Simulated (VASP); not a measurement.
## LiTaO3: single point with PBE

Crystal: LiTaO3.

```xyz
10
Lattice="2.5770 1.4878 4.5943 -2.5770 1.4878 4.5943 0.0000 -2.9757 4.5943" Properties=species:S:1:pos:R:3 pbc="T T T"
Li    0.0000    0.0000    3.8918
Li    0.0000    0.0000   10.7833
Ta    0.0000    0.0000    0.0058
Ta    0.0000    0.0000    6.8973
O    -0.6524   -1.4404    5.5514
O     1.5737    0.1552    5.5514
O    -0.9212    1.2852    5.5514
O    -1.6558   -0.2026    7.8486
O     0.6524    1.5352    7.8486
O     1.0033   -1.3327    7.8486
```

```yaml
Program: VASP 6.6.1
Task: single point
Functional: PBE
Potentials_or_basis: VASP PAW PBE potentials, release 64 (Li_sv, Ta_pv, O)
Cutoff: 750 eV
k_mesh: 5 × 5 × 5
Occupations: fermi-dirac, width 0.02 eV
Spin: no spin polarisation
Dipole_correction: no
Further_INCAR_settings: ALGO = Normal; EDIFF = 1e-06; NBANDS = 43
```

```
Pressure               : 3.6 GPa
Largest force          : 0.105 eV/Å
Band gap on the k mesh : 3.85 eV (least direct gap 3.87 eV)
```

Forces in eV/Å, atoms in the order of the input:
```
Li   0.000  0.000  0.007
Li   0.000  0.000  0.007
Ta   0.000  0.000 -0.105
Ta   0.000  0.000 -0.105
O   -0.037  0.034  0.032
O   -0.011 -0.049  0.032
O    0.048  0.015  0.032
O   -0.048  0.015  0.032
O    0.037  0.034  0.032
O    0.011 -0.049  0.032
```

Stress tensor (GPa, compression positive):
```
3.33 0.00 0.00
0.00 3.33 0.00
0.00 0.00 4.21
```

Levels at points of the mesh, in eV from the valence-band top:
```
           k point  band 29  band 30  band 31  band 32  band 33  band 34  band 35  band 36
(0.00, 0.00, 0.00)    -0.48    -0.32    -0.02    -0.02     3.85     3.85     4.16     5.79
```

Run time: 5.6 min on 1 thread of Oxide Virtual Turin-like Processor, with other jobs on the host, peak memory 0.38 GiB.

Caveat: the cell stands under pressure; spin-orbit coupling is left out, which moves the levels of the heavy elements. A k mesh can miss the band edges.
